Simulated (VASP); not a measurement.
## Pd: single point with PBEsol+D3(BJ)

The system is Pd.

```xyz
1
Lattice="0.0000 1.9159 1.9159 1.9159 0.0000 1.9159 1.9159 1.9159 0.0000" Properties=species:S:1:pos:R:3 pbc="T T T"
Pd    0.0000    0.0000    0.0000
```

```yaml
Program: VASP 6.6.1
Task: single point
Functional: PBEsol
Dispersion: D3(BJ)
Potentials_or_basis: VASP PAW PBE potentials, release 64 (Pd)
Cutoff: 500 eV
k_mesh: 18 × 18 × 18
Occupations: gaussian, width 0.1 eV
Spin: no spin polarisation
Dipole_correction: no
Further_INCAR_settings: ALGO = Normal; EDIFF = 1e-06; NBANDS = 11
```

```json
{"Pressure": "-0.3 GPa", "Band gap on the k mesh": "zero (bands 5 and 6 overlap by 1.72 eV)", "Dispersion energy per atom": "-0.652 eV"}
```

Levels at points of the mesh, in eV from the Fermi level:
| k point | band 3 | band 4 | band 5 | band 6 | band 7 | band 8 |
| --- | --- | --- | --- | --- | --- | --- |
| (0.00, 0.00, 0.00) | -3.09 | -3.09 | -1.32 | -1.32 | 17.13 | 22.18 |
| (0.50, 0.00, 0.00) | -3.14 | -0.02 | -0.02 | 0.81 | 7.65 | 16.50 |
| (0.50, 0.50, 0.00) | -0.04 | 0.32 | 0.32 | 3.24 | 11.22 | 13.36 |

Wall time 21 s on 1 thread of Intel Xeon 8481C (shared host), peak memory 0.16 GiB.

Caveat: the PAW data sets were made with another functional, which shifts forces and pressure a little.
